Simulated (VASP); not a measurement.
Wanted: the native input for a VASP 6.6.1 run.

* Task: single point
* Functional: PBE
* Potentials or basis: VASP PAW PBE potentials, release 64 (Ga_d, Hg, S)
* Cutoff: 500 eV
* k mesh: 6 × 6 × 4
* Occupations: gaussian, width 0.1 eV
* Spin: no spin polarisation
* Dipole correction: no
* Further INCAR settings: ALGO = Normal; EDIFF = 1e-06; NBANDS = 22

The structure of GaHgS lies in POSCAR:

```
GaHgS
1.0
    3.5485659997      0.0000000000      0.0000000000
    0.0000000000      3.5485659997      0.0000000000
    0.0000000000      0.0000000000      5.8686518335
Ga Hg S
1 1 1
Direct
    0.5000000000      0.5000000000      0.0000000000
    0.5000000000      0.5000000000      0.5000000000
    0.0000000000      0.0000000000      0.0000000000
```

The cell was generated, and may not be a known phase.

One way to write it, as run:

INCAR

```
  PREC = Accurate
  ENCUT = 500
  EDIFF = 1E-6
  ISMEAR = 0
  SIGMA = 0.1
  LREAL = F
  LASPH = T
  NELM = 120
  ALGO = Normal
  ISIF = 2
  LWAVE = F
  LCHARG = T
  GGA = PE
  LELF = T
  LVHAR = T
  NBANDS = 22
  GGA_COMPAT = F
```

KPOINTS

```
regular mesh
0
Gamma
  6 6 4
```

Potentials or basis: VASP PAW PBE potentials, release 64 (Ga_d, Hg, S).

Run with:

```sh
$ cat potpaw_PBE.64/Ga_d/POTCAR potpaw_PBE.64/Hg/POTCAR potpaw_PBE.64/S/POTCAR > POTCAR
$ mpirun -np 1 vasp_std > vasp.out
```

Results of the run:

The pressure is 0.0 GPa and the band gap on the k mesh is zero (an odd number of electrons rules out a gap without spin polarisation).

Caveat: spin-orbit coupling is left out, which moves the levels of the heavy elements.

Run time: 25 s on 1 thread of Intel Xeon 8481C, on a shared host, peak memory 0.21 GiB.
